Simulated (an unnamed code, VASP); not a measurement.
AgI: VASP beside the unnamed code

Contents of INCAR:

```
ALGO = Normal
EDIFF = 1E-7
EDIFFG = -0.008
ENCUT = 450
GGA = PE
GGA_COMPAT = False
IBRION = 2
ISIF = 2
ISMEAR = 0
LASPH = True
LCHARG = False
LREAL = False
LWAVE = False
NELM = 120
NELMIN = 4
NSW = 60
PREC = Accurate
SIGMA = 0.02
```

The input KPOINTS:

```
k-points
0
Gamma
  6 6 4
```

POSCAR

```
AgI
1.0
    4.5456982170      0.0000000000      0.0000000000
   -2.2728491085      3.9366901339      0.0000000000
    0.0000000000      0.0000000000      7.4312984412
Ag I
2 2
Direct
    0.3333333333      0.6666666667      0.0024494355
    0.6666666667      0.3333333333      0.5024494355
    0.3333333333      0.6666666667      0.3774505645
    0.6666666667      0.3333333333      0.8774505645
```

Input for the unnamed code:

```yaml
crystal:
  lattice:
    - [4.545698217, 0.0, 0.0]
    - [-2.2728491085, 3.9366901339, 0.0]
    - [0.0, 0.0, 7.4312984412]
  atoms:
    - { symbol: Ag, position: [0.3333333333, 0.6666666667, 0.0024494355] }
    - { symbol: Ag, position: [0.6666666667, 0.3333333333, 0.5024494355] }
    - { symbol: I, position: [0.3333333333, 0.6666666667, 0.3774505645] }
    - { symbol: I, position: [0.6666666667, 0.3333333333, 0.8774505645] }
basis:
  ecutwfc: 420
kpoints:
  mp_grid: { grid: [6, 6, 4] }
hamiltonian:
  xc: pbe
scf:
  occupations: { method: gaussian, width: 0.02 }
output:
  forces: true
  stress: true
  eigenvalues: true
  write_density: true
  write_potential: true
  elf: true
  volumetric_format: npy
relax:
  adjacent_minimum: "off"
  f_tol: 0.008
  max_steps: 40
```

Change from the starting cell: equal strain along all axes, cell held, atoms relaxed: -3.0 %.

Alike in both runs: task relaxation of the atoms; functional PBE; k mesh 6 × 6 × 4; occupations gaussian, width 0.02 eV; no spin polarisation.

|  | VASP | unnamed code |
| --- | --- | --- |
| version | VASP 6.6.1 | unnamed code |
| potentials or method | VASP PAW PBE potentials, release 64 (Ag, I) | scalar-relativistic, plane waves, PAW |
| plane-wave cutoff (eV) | 450 | 420 |
| valence electrons in the cell | 36 | 72 |

```tsv
	VASP	unnamed code	unnamed code less VASP
gap on the k mesh at the Fermi level, each at its own relaxed structure (eV)	1.37	1.37	-0.003
```

VASP's potentials hold 36 valence electrons a cell and the unnamed code's 72, so a difference there can come from the potentials and not from the codes. The unnamed code's warnings: stress scf threshold loose.

Spin-orbit coupling is off throughout. Noted on VASP's run: the relaxation stopped at its first step, so nothing moved.

How long it took:

|  | VASP | unnamed code |
| --- | --- | --- |
| wall time | not given | 24 s |
| run on | 1 core | 1 thread |
| processor | virtual AMD Turin | Arm Neoverse V2 |
| launch command | `mpirun -np 1 vasp_std > vasp.out` | `dft run input.yaml --threads 1 --pin off --max-ram 2560MiB --backend cpu --events-out ev --progress --plain --runs-dir out` |

Each run was timed once on a host shared with other jobs, which can slow it. The unnamed code's time covers its whole relaxation, of 2 steps. The unnamed code was a development build. These times show the scale of the cost.
